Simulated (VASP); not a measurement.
# PbSeO in VASP: a series of runs, part 2 of 2

VASP 6.6.1. The steps go on from the part before.

### 3 Single point, r2SCAN

This run uses another cell than the first one, of 102.55 Å³/atom, 1.020 times its volume.

The input, POSCAR:

```
PbSeO
1.0
    3.3438317938      0.0000000000      0.0000000000
   -1.6719158969      2.8958432794      0.0000000000
    0.0000000000      0.0000000000     31.7701734005
Pb O Se
1 1 1
Direct
    0.3333333333      0.6666666667      0.3038428834
    0.6666666667      0.3333333333      0.3378149227
    0.6666666667      0.3333333333      0.2081959122
```

The input, INCAR.step1:

```
PREC     = Accurate       # precision mode
ENCUT    = 520            # plane-wave cutoff, eV
ISMEAR   = -1             # smearing method
SIGMA    = 0.02           # smearing width, eV
LREAL    = F              # projectors in reciprocal space
LASPH    = T              # aspherical terms in the spheres
NELM     = 100            # most SCF steps
LDIPOL   = T            
IDIPOL   = 3            
DIPOL    = 0.5 0.5 0.283
NBANDS   = 20             # bands
GGA      = PE             # functional
ALGO     = Normal         # electronic algorithm
EDIFF    = 1E-4           # SCF threshold, eV
LWAVE    = T              # write WAVECAR
LCHARG   = F              # write CHGCAR
```

The input, INCAR.step2:

```
PREC     = Accurate       # precision mode
ENCUT    = 520            # plane-wave cutoff, eV
EDIFF    = 1E-7           # SCF threshold, eV
ISMEAR   = -1             # smearing method
SIGMA    = 0.02           # smearing width, eV
LREAL    = F              # projectors in reciprocal space
LASPH    = T              # aspherical terms in the spheres
NELM     = 100            # most SCF steps
ALGO     = Normal         # electronic algorithm
ISIF     = 2              # what is computed and relaxed
LWAVE    = F              # write WAVECAR
LCHARG   = F              # write CHGCAR
LDIPOL   = T            
IDIPOL   = 3            
DIPOL    = 0.5 0.5 0.283
METAGGA  = R2SCAN         # meta-GGA
LMIXTAU  = T            
NBANDS   = 20             # bands
ISTART   = 1
```

The input, KPOINTS:

```
Automatic mesh
0
Gamma
  12 12 1
```

Potentials or basis: VASP PAW PBE potentials, release 64 (Pb_d, O, Se).

Run with:

```sh
cat potpaw_PBE.64/Pb_d/POTCAR potpaw_PBE.64/O/POTCAR potpaw_PBE.64/Se/POTCAR > POTCAR
cp INCAR.step1 INCAR
mpirun -np 1 vasp_std > vasp.out
cp INCAR.step2 INCAR
mpirun -np 1 vasp_std > vasp.out
```

OUTCAR:

```text
PREC = Accurate
   ENCUT = 520
   EDIFF = 1E-7
   ISMEAR = -1
   LREAL = F
   LASPH = T
   NELM = 100
   ISIF = 2
   METAGGA = R2SCAN
   ISTART = 1

 ion  position               nearest neighbor table
   1  0.333  0.667  0.304-   2 2.21   2 2.21   2 2.21
   2  0.667  0.333  0.338-   1 2.21   1 2.21   1 2.21
   3  0.667  0.333  0.208-

  LATTYP: Found a hexagonal cell.
 ALAT       =     3.3438317938
 C/A-ratio  =     9.5011278556

  Lattice vectors:

 A1 = (   3.3438317938,   0.0000000000,   0.0000000000)
 A2 = (  -1.6719158969,   2.8958432794,   0.0000000000)
 A3 = (   0.0000000000,   0.0000000000,  31.7701734005)

Analysis of symmetry for initial positions (statically):
=====================================================================
 Subroutine PRICEL returns:
 Original cell was already a primitive cell.

 Routine SETGRP: Setting up the symmetry group for a
 hexagonal supercell.

 Subroutine GETGRP returns: Found  6 space group operations
 (whereof  6 operations were pure point group operations)
[... 161 lines left out ...]

 E-fermi :  -4.7671     XC(G=0):  -2.4173

 val. band max:       -4.7694121443   @ k =   0.2500   0.0833   0.0000
 cond. band min:      -4.7323883917   @ k =   0.2500   0.2500   0.0000
 fundamental gap:      0.0370237526
 Fermi energy:        -4.7670515180

 k-point     1 :       0.0000    0.0000    0.0000
  band No.  band energies     occupation
      1     -23.9990      2.00000
      2     -21.4560      2.00000
      3     -21.4560      2.00000
      4     -21.1961      2.00000
      5     -21.0777      2.00000
      6     -21.0777      2.00000
[... 426 lines left out ...]
     19       5.5476      0.00000
     20       6.6903      0.00000

------------------------ aborting loop because EDIFF is reached ----------------------------------------

 vacuum level on the upper side and lower side of the slab       (xc-potential included)         0.378        -0.386

  FORCE on cell =-STRESS in cart. coord.  units (eV):
  Direction    XX          YY          ZZ          XY          YZ          ZX
  --------------------------------------------------------------------------------------
  -------------------------------------------------------------------------------------
  Total        0.1649664      0.1649664      0.0636881     -0.0000000      0.0000000      0.0000000
  in kB        0.8591460      0.8591460      0.3316878     -0.0000000      0.0000000      0.0000000
  external PRESSURE =       0.6833266 kB  Pullay stress =       0.0000000 kB

 VOLUME and BASIS-vectors are now :
 -----------------------------------------------------------------------------
  energy-cutoff  :      520.00
  volume of cell :      307.64
      direct lattice vectors                 reciprocal lattice vectors
     3.343831794  0.000000000  0.000000000     0.299058105  0.172661277  0.000000000
    -1.671915897  2.895843279  0.000000000     0.000000000  0.345322555  0.000000000
     0.000000000  0.000000000 31.770173400     0.000000000  0.000000000  0.031476064

 POSITION                                       TOTAL-FORCE (eV/Angst)
 -----------------------------------------------------------------------------------
     -0.00000      1.93056      9.65314         0.000000      0.000000     -0.099915
      1.67192      0.96528     10.73244        -0.000000     -0.000000      0.098007
      1.67192      0.96528      6.61442        -0.000000      0.000000      0.001908
 -----------------------------------------------------------------------------------
    total drift:                                0.000000     -0.000000     -0.001447

  FREE ENERGIE OF THE ION-ELECTRON SYSTEM (eV)
  ---------------------------------------------------
  free  energy   TOTEN  =       -76.7610488982 eV

  energy  without entropy=      -76.7530196253  energy(sigma->0) =      -76.75703426

 vacuum level on the upper side and lower side of the slab         2.617         1.840
```

OUTCAR.step1:

```text
PREC = Accurate
   ENCUT = 520
   ISMEAR = -1
   LREAL = F
   LASPH = T
   NELM = 100
   GGA = PE
   EDIFF = 1E-4

 ion  position               nearest neighbor table
[... 656 lines left out ...]
      1.67192      0.96528     10.73244         0.000000     -0.000000      0.434444
      1.67192      0.96528      6.61442        -0.000000      0.000000      0.004502
 -----------------------------------------------------------------------------------
    total drift:                                0.000000     -0.000000     -0.001996

  FREE ENERGIE OF THE ION-ELECTRON SYSTEM (eV)
  ---------------------------------------------------
  free  energy   TOTEN  =       -12.2344234624 eV

  energy  without entropy=      -12.2263949369  energy(sigma->0) =      -12.23040920

 vacuum level on the upper side and lower side of the slab         2.590         1.841
```

Run time: 7.9 min. Hardware: 1 thread of Intel Xeon 6975P-C (Granite Rapids), shared host; peak memory 0.56 GiB.

What came out:

```
Free energy            : -76.7610 eV
Largest force          : 0.100 eV/Å
Band gap on the k mesh : zero (band 13 reaches -2.83 eV, above the bottom of band 14 at -5.12 eV)
```

Forces in eV/Å, atoms in the order of the input:
```
Pb   0.000  0.000 -0.100
O    0.000  0.000  0.098
Se   0.000  0.000  0.002
```

Levels at points of the mesh, in eV from the Fermi level:
```csv
k point,band 11,band 12,band 13,band 14,band 15,band 16
"(0.00, 0.00, 0.00)",-1.88,-0.83,1.94,1.94,3.53,6.53
"(0.50, 0.00, 0.00)",-2.72,-1.01,-0.29,0.55,2.62,6.51
```

Caveat: the PAW data sets were made with another functional, which shifts forces and pressure a little; spin-orbit coupling is left out, which moves the levels of the heavy elements.
